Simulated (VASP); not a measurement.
Wanted: the native input for a VASP 6.6.1 run.

```yaml
Task: single point
Functional: PBE
Dispersion: D3(BJ)
Potentials_or_basis: VASP PAW PBE potentials, release 64 (Si, Cl)
Cutoff: 400 eV
k_mesh: 9 × 9 × 1
Occupations: gaussian, width 0.05 eV
Spin: collinear spin
Starting_moments: "[0.0, 0.0, 0.0, 0.0, 1.0] μB"
Dipole_correction: yes
Further_INCAR_settings: ALGO = Normal; EDIFF = 1e-06; NBANDS = 24; NELMDL = -8
```

The structure of Si4Cl lies in POSCAR:

```
Si4Cl
1.0
    3.8333442603      0.0000000000      0.0000000000
   -1.9166721302      3.3197735109      0.0000000000
    0.0000000000      0.0000000000     21.0083834853
Si Cl
4 1
Direct
    0.3333333333      0.6666666667      0.1904001801
    0.0000000000      0.0000000000      0.2276461739
    0.0000000000      0.0000000000      0.3452231042
    0.6666666667      0.3333333333      0.3764394101
    0.6666666667      0.3333333333      0.4954395226
```

One way to write it, as run:

INCAR

```
ALGO = Normal
DIPOL = 0.5 0.5 0.327
EDIFF = 1E-6
ENCUT = 400
GGA = PE
GGA_COMPAT = False
IDIPOL = 3
ISIF = 2
ISMEAR = 0
ISPIN = 2
IVDW = 12
LASPH = True
LCHARG = False
LDIPOL = True
LORBIT = 11
LREAL = False
LWAVE = False
MAGMOM = 0 0 0 0 1
NBANDS = 24
NELM = 200
NELMDL = -8
PREC = Accurate
SIGMA = 0.05
```

KPOINTS

```
k-points
0
Gamma
  9 9 1
```

Potentials or basis: VASP PAW PBE potentials, release 64 (Si, Cl).

Command:

```sh
$ cat potpaw_PBE.64/Si/POTCAR potpaw_PBE.64/Cl/POTCAR > POTCAR
$ mpirun -np 1 vasp_std > vasp.out
```

Results of the run:

| Property | Result |
| --- | --- |
| Largest force | 3.067 eV/Å |
| Band gap on the k mesh | 0.13 eV |
| Net moment | 1.00 μB per cell |
| Site moments | Si +0.23, +0.01, +0.06 (each value once); Cl +0.07 μB |
| Valence electrons inside the program's atomic spheres | Si 1.65, 1.66, 1.70, 1.61; Cl 5.00 |
| Dispersion energy per atom | -0.228 eV |

It took 8 min on 1 thread of Intel Xeon 8259CL (shared host), peak memory 0.43 GiB.
